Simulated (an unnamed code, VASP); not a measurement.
One calculation of Al2GaP3, two programs

```
Al P Ga
1.0
    -1.96730    1.96730    8.33686
     1.96730   -1.96730    8.33686
     1.96730    1.96730   -8.33686
Al P Ga
2 3 1
Direct
  0.83333 0.83333 0.00000
  0.16667 0.16667 0.00000
  0.25000 0.75000 0.50000
  0.58370 0.08370 0.50000
  0.91630 0.41630 0.50000
  0.50000 0.50000 0.00000
```

Alike in both runs: task single point; functional PBE; k mesh 8 × 8 × 8; no spin polarisation.

|  | VASP | unnamed code |
| --- | --- | --- |
| version | VASP 6.6.1 | unnamed code |
| potentials or method | VASP PAW PBE potentials, release 64 (Al, P, Ga_d) | plane waves, PAW |
| plane-wave cutoff (eV) | 520 | 420 |
| occupations | gaussian, width 0.01 eV | fixed |
| valence electrons in the cell | 34 | 34 |

```csv
,VASP,unnamed code,unnamed code less VASP
gap on the k mesh at the Fermi level (eV),1.70,1.70,+0.001
pressure (GPa),-2.3,-2.2,+0.05
rms of the force components (eV/Å),0.007,0.005,-0.0022
```

Run times:

|  | VASP | unnamed code |
| --- | --- | --- |
| wall time | not given | 9.1 s |
| run on | 1 core | 2 threads |
| processor | AMD EPYC 9R45 (Zen 5) | Arm Neoverse V2 |
| launch command | `mpirun -np 1 vasp_std > vasp.out` | `dft run input.yaml --threads 2 --pin off --max-ram 3686MiB --backend cpu --events-out ev --progress --plain --runs-dir out` |

Each run was timed once on a shared host, so it is rough. A run may also have computed things that aren't shown. The unnamed code was a development build.
